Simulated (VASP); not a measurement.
Here is a VASP 6.6.1 calculation.

Contents of INCAR:

```
  PREC = Accurate
  ENCUT = 520
  EDIFF = 1E-6
  ISMEAR = -1
  SIGMA = 0.1
  LREAL = False
  LASPH = True
  NELM = 120
  ALGO = Normal
  ISIF = 2
  LWAVE = False
  LCHARG = False
  GGA = PE
  NBANDS = 73
  GGA_COMPAT = False
  NELMDL = -8
```

KPOINTS

```
Automatic mesh
0
Gamma
  5 5 1
```

POSCAR

```
HgO2
1.0
   -3.5346880000      0.0000000000      0.0000000000
    0.6532900000      3.4299700000      0.0000000000
    0.0000000000      0.0000000000    -23.8371790000
Hg O
5 10
Direct
    0.8956590000      0.8640510000      0.9274910000
    0.6885190000      0.6562250000      0.7921120000
    0.3919470000      0.4147280000      0.6504880000
    0.1562990000      0.1541080000      0.5169140000
    0.9178140000      0.8829490000      0.3783670000
    0.4999040000      0.4661010000      0.9704240000
    0.2603160000      0.3007810000      0.8321860000
    0.0043580000      0.9949770000      0.6924630000
    0.7411930000      0.7810460000      0.5528760000
    0.5366950000      0.4660030000      0.4124030000
    0.2920570000      0.2684370000      0.8940840000
    0.0729270000      0.0020970000      0.7565640000
    0.7746300000      0.8235160000      0.6162700000
    0.5487570000      0.5906140000      0.4794530000
    0.3233540000      0.3270280000      0.3346060000
```

Potentials or basis: VASP PAW PBE potentials, release 64 (Hg, O).

Launch:

```console
$ cat potpaw_PBE.64/Hg/POTCAR potpaw_PBE.64/O/POTCAR > POTCAR
$ mpirun -np 1 vasp_std > vasp.out
```

(1) Predict the band gap on the k mesh.

(2) Predict the largest force.

## Answers

(1) zero (bands 60 and 61 overlap by 0.16 eV).

(2) 5.545 eV/Å.

Caveat: the k points lie up to 0.37 Å⁻¹ apart; there is no dipole correction, which matters where the two faces differ; spin-orbit coupling is left out, which moves the levels of the heavy elements.

Timing: the PBE single point behind this (15 atoms in its input) needed 14 min of wall time on one MPI rank of virtual AMD Turin. The host was shared, so the time is rough.
